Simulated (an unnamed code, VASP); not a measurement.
# AlN: VASP beside the unnamed code

Contents of INCAR:

```
ALGO = Normal ; EDIFF = 1E-6
ENCUT = 600 ; GGA = PE
GGA_COMPAT = False ; ISIF = 2
ISMEAR = 0 ; LASPH = True
LCHARG = False ; LREAL = False
LWAVE = False ; NBANDS = 11
NELM = 120 ; PREC = Accurate
SIGMA = 0.05
```

The input KPOINTS:

```
k-points
0
Gamma
  14 14 14
```

The input POSCAR:

```
AlN
1.0
    0.0000000000      2.0347187455      2.0347187455
    2.0347187455      0.0000000000      2.0347187455
    2.0347187455      2.0347187455      0.0000000000
Al N
1 1
Direct
    0.0000000000      0.0000000000      0.0000000000
    0.5000000000      0.5000000000      0.5000000000
```

Input for the unnamed code:

```yaml
crystal:
  lattice:
    - [0.0, 2.0347187455, 2.0347187455]
    - [2.0347187455, 0.0, 2.0347187455]
    - [2.0347187455, 2.0347187455, 0.0]
  atoms:
    - { symbol: Al, position: [0.0, 0.0, 0.0] }
    - { symbol: "N", position: [0.5, 0.5, 0.5] }
basis:
  ecutwfc: 420
  ecutrho_ratio: 4
kpoints:
  mp_grid: { grid: [14, 14, 14] }
hamiltonian:
  xc: pbe
scf:
  occupations: { method: gaussian, width: 0.05 }
output:
  forces: true
  stress: true
  eigenvalues: true
```

Alike in both runs: task single point; functional PBE; k mesh 14 × 14 × 14; occupations gaussian, width 0.05 eV; no spin polarisation.

```csv
,VASP,unnamed code
version,VASP 6.6.1,unnamed code
potentials or method,"VASP PAW PBE potentials, release 64 (Al, N)","scalar-relativistic, plane waves, PAW"
plane-wave cutoff (eV),600,420
valence electrons in the cell,8,8
```

|  | VASP | unnamed code | unnamed code less VASP |
| --- | --- | --- | --- |
| gap on the k mesh at the Fermi level (eV) | 4.42 | 4.44 | +0.022 |
| least direct gap on the mesh (eV) | 5.40 | 5.39 | -0.011 |
| pressure (GPa) | -0.2 | 0.2 | +0.43 |

With one functional, cell and mesh, what is left measures potentials, basis and numerics.

Cost of the runs:

|  | VASP | unnamed code |
| --- | --- | --- |
| wall time | not given | 0.32 s |
| run on | 1 core | 8 threads |
| processor | Intel Xeon 8259CL | Arm Neoverse V1 |
| launch command | `mpirun -np 1 vasp_std > vasp.out` | `dft run input.yaml --threads 8 --pin off --max-ram 15360MiB --backend cpu --events-out ev --progress --plain --runs-dir out` |

Each time is that of a single run on a host shared with other jobs, which can slow it. A run may also have computed things that aren't shown. The unnamed code was a development build.
